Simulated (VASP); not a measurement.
The system is ScSbS3.

```
Sc Sb S
1.0
     4.66789    0.00000    0.00000
    -2.33395    4.04252    0.00000
     0.00000    0.00000    5.76273
Sc Sb S
1 1 3
Direct
  0.33333 0.66667 0.50000
  0.66667 0.33333 0.00000
  0.00000 0.00000 0.75525
  0.00000 0.00000 0.24475
  0.66667 0.33333 0.50000
```

The cell was generated, and may not be a known phase.

```yaml
Program: VASP 6.6.1
Task: relaxation of cell and atoms
Functional: PBE
Potentials_or_basis: VASP PAW PBE potentials, release 64 (Sc_sv, Sb, S)
Cutoff: 600 eV
k_mesh: 6 × 6 × 4
Occupations: gaussian, width 0.1 eV
Spin: no spin polarisation
```

At the start: pressure -4.1 GPa; volume 21.75 Å³/atom.

Question: How do energy, volume and symmetry change on relaxing?

Answer: Over 16 steps the energy falls by 316.3 meV/atom and the volume is 23.26 Å³/atom (+7.0 %); space group P-6m2 (No. 187, to 0.1 Å) before and after.

The path:
| step | energy change (eV) | largest force (eV/Å) | pressure (GPa) | volume (Å³) |
| --- | --- | --- | --- | --- |
| 1 | 0.0000 | 0.1648 | -4.07 | 108.74 |
| 2 | -0.4605 | 0.3289 | 2.30 | 100.01 |
| 3 | -0.5297 | 0.3747 | 6.28 | 96.43 |
| 4 | -0.8930 | 0.7289 | 5.47 | 98.81 |
| 5 | -1.0352 | 1.1327 | 5.72 | 100.97 |
| 6 | -1.0409 | 1.2436 | 5.99 | 101.69 |
| 7 | -1.2880 | 1.0593 | -1.03 | 111.69 |
| 8 | -1.2907 | 1.0445 | -1.65 | 112.84 |
| 9 | -1.3976 | 0.7967 | -1.23 | 112.83 |
| 10 | -1.5401 | 0.0563 | 0.26 | 112.76 |
| 11 | -1.5445 | 0.1654 | 0.75 | 112.74 |
| 12 | -1.5728 | 0.1406 | 0.32 | 114.90 |
| 13 | -1.5786 | 0.1209 | -0.04 | 117.05 |
| 14 | -1.5792 | 0.1259 | 0.04 | 116.55 |
| 15 | -1.5813 | 0.0440 | 0.01 | 116.39 |
| 16 | -1.5815 | 0.0029 | -0.02 | 116.30 |

Final structure:
```cif
data_structure
_symmetry_space_group_name_H-M 'P 1'
_symmetry_Int_Tables_number 1
_cell_length_a 4.1217
_cell_length_b 4.1217
_cell_length_c 7.9052
_cell_angle_alpha 90.000
_cell_angle_beta 90.000
_cell_angle_gamma 120.000
_cell_volume 116.30
loop_
_atom_site_label
_atom_site_type_symbol
_atom_site_fract_x
_atom_site_fract_y
_atom_site_fract_z
_atom_site_occupancy
Sc1 Sc 0.33333 0.66667 0.50000 1
Sb1 Sb 0.66667 0.33333 0.00000 1
S1 S 0.00000 0.00000 0.79621 1
S2 S 0.00000 0.00000 0.20379 1
S3 S 0.66667 0.33333 0.50000 1
```

Caveat: a cell axis changed by over 15 % at a fixed basis, so the end point is rough.

The PBE cell relaxation behind this (5 atoms in its input) needed 5.7 min (wall time) on one MPI rank of Intel Xeon 6975P-C (Granite Rapids). Launch command: `mpirun -np 1 vasp_std > vasp.out`. The host was shared with other jobs, which can slow a run.
